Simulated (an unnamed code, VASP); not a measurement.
One calculation of PbSe, two programs

```xyz
2
Lattice="0.0000 3.1207 3.1207 3.1207 0.0000 3.1207 3.1207 3.1207 0.0000" Properties=species:S:1:pos:R:3 pbc="T T T"
Pb    0.0000    0.0000    0.0000
Se    3.1207    3.1207    3.1207
```

Alike in both runs: task single point; functional B3LYP5; k mesh 4 × 4 × 4; occupations fermi-dirac, width 0.05 eV; no spin polarisation.

```csv
,VASP,unnamed code
version,VASP 6.6.1,unnamed code
potentials or method,"VASP PAW PBE potentials, release 64 (Pb_d, Se)",unnamed-code PAW
plane-wave cutoff (eV),520,420
valence electrons in the cell,20,30
```

|  | VASP | unnamed code | unnamed code less VASP |
| --- | --- | --- | --- |
| gap on the k mesh at the Fermi level (eV) | 1.44 | 1.40 | -0.042 |
| least direct gap on the mesh (eV) | 1.44 | 1.40 | -0.042 |
| pressure (GPa) | 1.3 | 1.3 | +0.02 |

VASP's potentials were made for PBE, not for B3LYP5. VASP's potentials hold 20 valence electrons a cell and the unnamed code's 30, so a difference there can come from the potentials and not from the codes.

The k mesh is coarse, so the values compare programs but aren't converged. Neither program's run includes spin-orbit coupling.

Time and hardware:

- unnamed code: 12 s of wall time on 2 threads of an Arm Neoverse V1, started by `dft run input.yaml --threads 2 --pin off --max-ram 5632MiB --backend cpu --events-out ev --progress --plain --runs-dir out`.

Each time is that of a single run on a shared host, so it is rough. A time includes anything else that the run computed. The unnamed code was a development build. These times show the scale of the cost.
